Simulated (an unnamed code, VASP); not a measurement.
Two plane-wave programs on BN

INCAR

```
PREC = Accurate ; ENCUT = 600
EDIFF = 1E-6 ; ISMEAR = 1
SIGMA = 0.05 ; LREAL = F
LASPH = T ; NELM = 120
ALGO = Normal ; ISIF = 2
LWAVE = F ; LCHARG = T
GGA = PE ; LELF = T
LVHAR = T ; NBANDS = 11
GGA_COMPAT = F
```

KPOINTS

```
regular mesh
0
Gamma
  12 12 12
```

The input POSCAR:

```
BN
1.0
    0.0000000000      1.8123485119      1.9210894226
    1.8123485119      0.0000000000      1.9210894226
    1.8123485119      1.8123485119      0.0000000000
B N
1 1
Direct
    0.0000000000      0.0000000000      0.0000000000
    0.7500000000      0.7500000000      0.7500000000
```

Input for the unnamed code:

```yaml
crystal:
  lattice:
    - [0.0, 1.8123485119, 1.9210894226]
    - [1.8123485119, 0.0, 1.9210894226]
    - [1.8123485119, 1.8123485119, 0.0]
  atoms:
    - { symbol: B, position: [0.0, 0.0, 0.0] }
    - { symbol: "N", position: [0.75, 0.75, 0.75] }
basis:
  ecutwfc: 420
kpoints:
  mp_grid: { grid: [12, 12, 12] }
hamiltonian:
  xc: pbe
scf:
  occupations: { method: cold, width: 0.025 }
output:
  forces: true
  eigenvalues: true
  stress: true
```

Alike in both runs: task single point; functional PBE; k mesh 12 × 12 × 12; no spin polarisation.

```csv
,VASP,unnamed code
version,VASP 6.6.1,unnamed code
potentials or method,"VASP PAW PBE potentials, release 64 (B, N)","scalar-relativistic, plane waves, PAW"
plane-wave cutoff (eV),600,420
occupations,"methfessel-paxton of order 1, width 0.05 eV","cold, width 0.025 eV"
valence electrons in the cell,8,8
```

```tsv
	VASP	unnamed code	unnamed code less VASP
gap on the k mesh at the Fermi level (eV)	3.89	3.90	+0.011
pressure (GPa)	-19.6	-19.4	+0.18
traceless stress, the component that is largest in VASP (GPa)	-24.19	-24.17	+0.026
```

Time and hardware:

- unnamed code: 1.7 s of wall time on 1 thread of an Arm Neoverse V2, started by `dft run input.yaml --threads 1 --pin off --max-ram 2560MiB --backend cpu --events-out ev --progress --plain --runs-dir out`.

Each time is that of a single run on a host shared with other jobs, which can slow it. A time includes anything else that the run computed. The unnamed code was a development build. These times show the scale of the cost.
